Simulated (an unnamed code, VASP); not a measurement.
**Two plane-wave programs on As**

```xyz
2
Lattice="1.8800 1.0854 3.3277 -1.8800 1.0854 3.3277 0.0000 -2.1708 3.3277" Properties=species:S:1:pos:R:3 pbc="T T T"
As    0.0000    0.0000    7.6820
As    0.0000    0.0000    2.3009
```

Alike in both runs: task single point; functional LDA; k mesh 10 × 10 × 10; occupations gaussian, width 0.03 eV; no spin polarisation.

|  | VASP | unnamed code |
| --- | --- | --- |
| version | VASP 6.6.1 | unnamed code |
| potentials or method | VASP PAW LDA potentials, release 64 (As), cutoff 500 eV | plane waves (420 eV) with PAW, scalar-relativistic |
| valence electrons in the cell | 10 | 30 |

|  | VASP | unnamed code | unnamed code less VASP |
| --- | --- | --- | --- |
| pressure (GPa) | 0.5 | 0.0 | -0.46 |
| traceless stress, the component that is largest in VASP (GPa) | -0.20 | -0.09 | +0.113 |

LDA's correlation is that of Perdew and Zunger in VASP and of Perdew and Wang (1992) in the unnamed code. VASP's potentials hold 10 valence electrons a cell and the unnamed code's 30, so a difference there can come from the potentials and not from the codes.

Time and hardware:

- unnamed code: 2.2 s of wall time on 2 threads of an Arm Neoverse V1, started by `dft run input.yaml --threads 2 --pin off --max-ram 5120MiB --backend cpu --events-out ev --progress --plain --runs-dir out`.

Each run was timed once on a shared host, so it is rough. A run may also have computed things that aren't shown. The unnamed code was a development build.
